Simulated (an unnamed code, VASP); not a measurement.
## Zr2W in VASP and in the unnamed code

```
CELL_PARAMETERS angstrom
5.43000 0.00000 0.00000
0.00000 5.43000 0.00000
0.00000 0.00000 3.49747
ATOMIC_POSITIONS crystal
Zr 0.30600 0.30600 0.00000
Zr 0.19400 0.80600 0.50000
Zr 0.69400 0.69400 0.00000
Zr 0.80600 0.19400 0.50000
W 0.00000 0.00000 0.00000
W 0.50000 0.50000 0.50000
```

Alike in both runs: task relaxation of cell and atoms; functional PBE; k mesh 4 × 4 × 6; occupations gaussian, width 0.1 eV; no spin polarisation.

|  | VASP | unnamed code |
| --- | --- | --- |
| version | VASP 6.6.1 | unnamed code |
| potentials or method | VASP PAW PBE potentials, release 64 (Zr_sv, W_sv), cutoff 500 eV | scalar-relativistic, plane waves, PAW |
| valence electrons in the cell | 76 | 76 |

The unnamed code gave:

| Quantity | Value |
| --- | --- |
| gap on the k mesh at the Fermi level, each at its own relaxed structure (eV) | none |
| relaxed volume (Å³/atom) | 25.16 |
| relaxed length of the cell vector where the two differ most in proportion (Å) | 4.465 |

Question: What did VASP give for the same quantities?

Answer: gap on the k mesh at the Fermi level, each at its own relaxed structure (eV): none; relaxed volume (Å³/atom): 25.10; relaxed length of the cell vector where the two differ most in proportion (Å): 4.440.

A gap of «none» marks a metal or a gap that the smearing closes.

Spin-orbit coupling is off throughout. Noted on VASP's run: the volume moved by over 15 %.

Run times:

- unnamed code: 82 s of wall time on 1 thread of an Intel Xeon Platinum 8375C (Ice Lake), started by `dft run input.yaml --threads 1 --pin off --max-ram 2560MiB --backend cpu --events-out ev --progress --plain --runs-dir out`.

Each run was timed once on a shared host, so it is rough. The unnamed code's time covers its whole relaxation, of 11 steps. The unnamed code was a development build.
